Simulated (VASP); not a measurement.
# Sb (P6_3/mmc) in VASP: a series of runs

The runs below take Sb through single point, with PBE.

All numbers are computed with VASP 6.6.1; they aren't measurements. Logs are shortened: lines on timing, memory, paths and dates and some standing lists are left out, and cuts for length are marked.

## (1) The cell of the first run

It takes space group P6_3/mmc (No. 194, hexagonal). The conventional cell has a = 2.737 Å, b = 2.737 Å, c = 4.397 Å, α = 90.00°, β = 90.00°, γ = 120.00°. Sb (site symmetry -6m2) has 12 Sb at 2.71 to 2.74 Å within 3.6 Å.

This isn't the form of Sb at room conditions, which is rhombohedral.

## (2) Single point, PBE

INCAR

```
SYSTEM = Sb
PREC     = Accurate       ! precision mode
ENCUT    = 500            ! plane-wave cutoff, eV
EDIFF    = 1E-6           ! SCF threshold, eV
ISMEAR   = -1             ! smearing method
SIGMA    = 0.05           ! smearing width, eV
LREAL    = .FALSE.        ! projectors in reciprocal space
LASPH    = .TRUE.         ! aspherical terms in the spheres
NELM     = 120            ! most SCF steps
ALGO     = Normal         ! electronic algorithm
ISIF     = 2              ! what is computed and relaxed
LWAVE    = .FALSE.        ! write WAVECAR
LCHARG   = .FALSE.        ! write CHGCAR
GGA      = PE             ! functional
NBANDS   = 12             ! bands
GGA_COMPAT= .FALSE.
```

KPOINTS

```
Automatic mesh
0
G
  13 13 7
  0 0 0
```

POSCAR

```
Sb
1.0
    2.7371775312      0.0000000000      0.0000000000
   -1.3685887656      2.3704652767      0.0000000000
    0.0000000000      0.0000000000      4.3968533900
Sb
2
Direct
    0.3333333333      0.6666666667      0.2500000000
    0.6666666667      0.3333333333      0.7500000000
```

Potentials or basis: VASP PAW PBE potentials, release 64 (Sb).

Launch:

```console
cat potpaw_PBE.64/Sb/POTCAR > POTCAR
mpirun -np 1 vasp_std > vasp.out
```

OUTCAR:

```text
SYSTEM = Sb
   PREC = Accurate
   ENCUT = 500
   EDIFF = 1E-6
   ISMEAR = -1
   LREAL = .FALSE.
   LASPH = .TRUE.
   NELM = 120
   ISIF = 2
   GGA = PE

 ion  position               nearest neighbor table
   1  0.333  0.667  0.250-   2 2.71   2 2.71   2 2.71   2 2.71   2 2.71   2 2.71
   2  0.667  0.333  0.750-   1 2.71   1 2.71   1 2.71   1 2.71   1 2.71   1 2.71

  LATTYP: Found a hexagonal cell.
 ALAT       =     2.7371775312
 C/A-ratio  =     1.6063457119

  Lattice vectors:

 A1 = (   2.7371775312,   0.0000000000,   0.0000000000)
 A2 = (  -1.3685887656,   2.3704652767,   0.0000000000)
 A3 = (   0.0000000000,   0.0000000000,   4.3968533900)

Analysis of symmetry for initial positions (statically):
=====================================================================
 Subroutine PRICEL returns:
 Original cell was already a primitive cell.

 Routine SETGRP: Setting up the symmetry group for a
 hexagonal supercell.

 Subroutine GETGRP returns: Found 24 space group operations
 (whereof 12 operations were pure point group operations)
 out of a pool of 24 trial point group operations.

The static configuration has the point symmetry D_3d.
 The point group associated with its full space group is D_6h.

Analysis of symmetry for dynamics (positions and initial velocities):
=====================================================================
 Subroutine PRICEL returns:
 Original cell was already a primitive cell.

 Routine SETGRP: Setting up the symmetry group for a
 hexagonal supercell.

 Subroutine GETGRP returns: Found 24 space group operations
 (whereof 12 operations were pure point group operations)
 out of a pool of 24 trial point group operations.

The dynamic configuration has the point symmetry D_3d.
 The point group associated with its full space group is D_6h.

 Subroutine INISYM returns: Found 24 space group operations
 (whereof 12 operations are pure point group operations),
 and found     1 'primitive' translations

----------------------------------------------------------------------------------------

                                     Primitive cell

  volume of cell :      28.5285

  direct lattice vectors                    reciprocal lattice vectors
     2.737177531  0.000000000  0.000000000     0.365339840  0.210929055  0.000000000
    -1.368588766  2.370465277  0.000000000     0.000000000  0.421858109  0.000000000
     0.000000000  0.000000000  4.396853390     0.000000000  0.000000000  0.227435375

  length of vectors
     2.737177531  2.737177531  4.396853390     0.421858109  0.421858109  0.227435375

  position of ions in fractional coordinates (direct lattice)
     0.333333333  0.666666667  0.250000000
     0.666666667  0.333333333  0.750000000
[... 91 lines left out ...]
   EFERMI =   0.00;   METHOD = LEGACY
   ISMEAR =    -1;   SIGMA  =   0.05  broadening in eV -4-tet -1-fermi 0-gaus
   EFERMI_NEDOS =   21; number of points for ismear=-14 and -15
   IALGO  =     38    algorithm
   IMIX   =      4    mixing-type and parameters
     AMIX     =   0.40;   BMIX     =  1.00
     AMIX_MAG =   1.60;   BMIX_MAG =  1.00
  volume/ion in A,a.u.               =      14.26        96.26
  Fermi-wavevector in a.u.,A,eV,Ry     =   1.154291  2.181294 18.128236  1.332388
  Thomas-Fermi vector in A             =   2.290929
   LORBIT       =      0    0 simple, 1 ext, 2 COOP (PROOUT), +10 PAW based schemes
   GGA     = PE    functional components
   LHFCALC =     F    Hartree Fock is set to
   AEXX    =    0.0000 exact exchange contribution
   IVDW    =     0    specifies the selected vdW correction
   LEPSILON=     F    determine dielectric tensor
   LRPA    =     F    only Hartree local field effects (RPA)
 non-spin polarized calculation
  energy-cutoff  :      500.00
  volume of cell :       28.53
 maximum number of plane-waves:       746
 NGX is ok and might be reduce to    20

 number of electron      10.0000000 magnetization

 number of electron       9.9999999 magnetization

 Free energy of the ion-electron system (eV)
  ---------------------------------------------------
  ext. energy  EPLUGINS =         0.00000000
  ---------------------------------------------------
  free energy    TOTEN  =         0.10126157 eV

  energy without entropy =        0.11078370  energy(sigma->0) =        0.10602264

 E-fermi :  19.8818     XC(G=0): -13.2473

 val. band max:       19.8674247558   @ k =   0.3077   0.2308   0.0000
 cond. band min:      19.9042702916   @ k =   0.3077   0.0769   0.2857
 fundamental gap:      0.0368455357
 Fermi energy:        19.8817528431

 k-point     1 :       0.0000    0.0000    0.0000
  band No.  band energies     occupation
      1      -0.2424      2.00000
      2       8.6065      2.00000
      3       8.6112      2.00000
      4      26.5953      0.00000
      5      26.5953      0.00000
      6      28.1891      0.00000
      7      29.0154      0.00000
      8      29.0154      0.00000
      9      29.4226      0.00000
     10      30.3408      0.00000
     11      33.0708      0.00000
     12      34.0761      0.00000
[... 331 lines left out ...]
 k-point    24 :       0.1538    0.0000    0.1429
  band No.  band energies     occupation
      1       0.6401      2.00000
      2       6.9519      2.00000
      3      12.0120      2.00000
      4      21.0941      0.00000
      5      24.0158      0.00000
      6      26.4242      0.00000
      7      26.6875      0.00000
      8      28.7160      0.00000
      9      29.7539      0.00000
     10      29.9102      0.00000
     11      31.1471      0.00000
     12      32.4681      0.00000

 [... further k-points ...]

------------------------ aborting loop because EDIFF is reached ----------------------------------------

  FORCE on cell =-STRESS in cart. coord.  units (eV):
  Direction    XX          YY          ZZ          XY          YZ          ZX
  --------------------------------------------------------------------------------------
  -------------------------------------------------------------------------------------
  Total       31.7183453     31.7183453     31.6768936      0.0000000      0.0000000     -0.0000000
  in kB     1781.3225119   1781.3225119   1778.9945554      0.0000000      0.0000000     -0.0000000
  external PRESSURE =    1780.5465264 kB  Pullay stress =       0.0000000 kB

 VOLUME and BASIS-vectors are now :
 -----------------------------------------------------------------------------
  energy-cutoff  :      500.00
  volume of cell :       28.53
      direct lattice vectors                 reciprocal lattice vectors
     2.737177531  0.000000000  0.000000000     0.365339840  0.210929055  0.000000000
    -1.368588766  2.370465277  0.000000000     0.000000000  0.421858109  0.000000000
     0.000000000  0.000000000  4.396853390     0.000000000  0.000000000  0.227435375

 POSITION                                       TOTAL-FORCE (eV/Angst)
 -----------------------------------------------------------------------------------
     -0.00000      1.58031      1.09921         0.000000     -0.000000      0.000000
      1.36859      0.79016      3.29764        -0.000000      0.000000      0.000000
 -----------------------------------------------------------------------------------
    total drift:                                0.000000     -0.000000      0.000000

  FREE ENERGIE OF THE ION-ELECTRON SYSTEM (eV)
  ---------------------------------------------------
  free  energy   TOTEN  =         0.1012615709 eV

  energy  without entropy=        0.1107837039  energy(sigma->0) =        0.10602264
```

OSZICAR:

```text
N       E                     dE             d eps       ncg     rms          rms(c)
DAV:   1     0.509919465958E+02    0.50992E+02   -0.38136E+03  2016   0.684E+02
DAV:   2     0.177259670798E+01   -0.49219E+02   -0.47393E+02  2692   0.134E+02
DAV:   3    -0.446871200681E-01   -0.18173E+01   -0.18030E+01  2476   0.267E+01
DAV:   4    -0.577528605718E-01   -0.13066E-01   -0.13060E-01  2324   0.281E+00
DAV:   5    -0.578707973201E-01   -0.11794E-03   -0.11794E-03  2476   0.280E-01    0.848E+00
DAV:   6     0.460602244414E-01    0.10393E+00   -0.85688E-03  2196   0.614E-01    0.533E+00
DAV:   7     0.100320627490E+00    0.54260E-01   -0.17347E-02  2168   0.890E-01    0.710E-02
DAV:   8     0.101211140381E+00    0.89051E-03   -0.83202E-04  2344   0.187E-01    0.215E-02
DAV:   9     0.101258493744E+00    0.47353E-04   -0.36455E-05  2468   0.377E-02    0.731E-03
DAV:  10     0.101263500300E+00    0.50066E-05   -0.59533E-07  1756   0.581E-03    0.675E-03
DAV:  11     0.101261358748E+00   -0.21416E-05   -0.20983E-07  1384   0.374E-03    0.109E-03
DAV:  12     0.101261570894E+00    0.21215E-06   -0.18621E-08  1272   0.118E-03
   1 F= 0.10126157E+00 E0= 0.10602264E+00  d E =-.952213E-02
```

Run time: 17 s. Hardware: 1 thread of Intel Xeon 8481C, shared host; peak memory 0.15 GiB.

What came out:

```yaml
Free_energy: 0.1013 eV
Pressure: 178.1 GPa
Band_gap_on_the_k_mesh: zero (bands 5 and 6 overlap by 13.69 eV)
```

Stress tensor (GPa, compression positive):
```
178.13   0.00   0.00
  0.00 178.13   0.00
  0.00   0.00 177.90
```

Caveat: the cell stands under pressure; spin-orbit coupling is left out, which moves the levels of the heavy elements.

## (3) Single point, PBE (16.46 Å³/atom)

This run uses another cell than the first one, of 16.46 Å³/atom.

INCAR

```
SYSTEM = Sb
PREC = Accurate ; ENCUT = 500
EDIFF = 1E-6 ; ISMEAR = -1
SIGMA = 0.05 ; LREAL = .False.
LASPH = .True. ; NELM = 120
ALGO = Normal ; ISIF = 2
LWAVE = .False. ; LCHARG = .False.
GGA = PE ; NBANDS = 12
GGA_COMPAT = .False.
```

KPOINTS

```
Automatic mesh
0
Gamma
  13 13 7
  0 0 0
```

POSCAR

```
Sb
1.0
    2.8707994677      0.0000000000      0.0000000000
   -1.4353997338      2.4861852682      0.0000000000
    0.0000000000      0.0000000000      4.6120086160
Sb
2
Direct
    0.3333333333      0.6666666667      0.2500000000
    0.6666666667      0.3333333333      0.7500000000
```

Potentials or basis: VASP PAW PBE potentials, release 64 (Sb).

Launch:

```console
cat potpaw_PBE.64/Sb/POTCAR > POTCAR
mpirun -np 1 vasp_std > vasp.out
```

It took 20 s on 1 thread of Intel Xeon 8481C, shared host; peak memory 0.17 GiB.

The run converged. Its results:

* Free energy: -3.5754 eV
* Pressure: 98.7 GPa
* Band gap on the k mesh: zero (bands 5 and 6 overlap by 11.94 eV)

Stress tensor (GPa, compression positive):
```
98.51  0.00  0.00
 0.00 98.51  0.00
 0.00  0.00 99.00
```

Levels at points of the mesh, in eV from the Fermi level:
```
           k point  band 3  band 4  band 5  band 6  band 7  band 8
(0.00, 0.00, 0.00)   -9.79    5.88    5.88    8.34    8.34    8.73
```

Caveat: the cell stands under pressure; spin-orbit coupling is left out, which moves the levels of the heavy elements.

The gap in the log of VASP goes by the Fermi energy; the results here count the filled bands.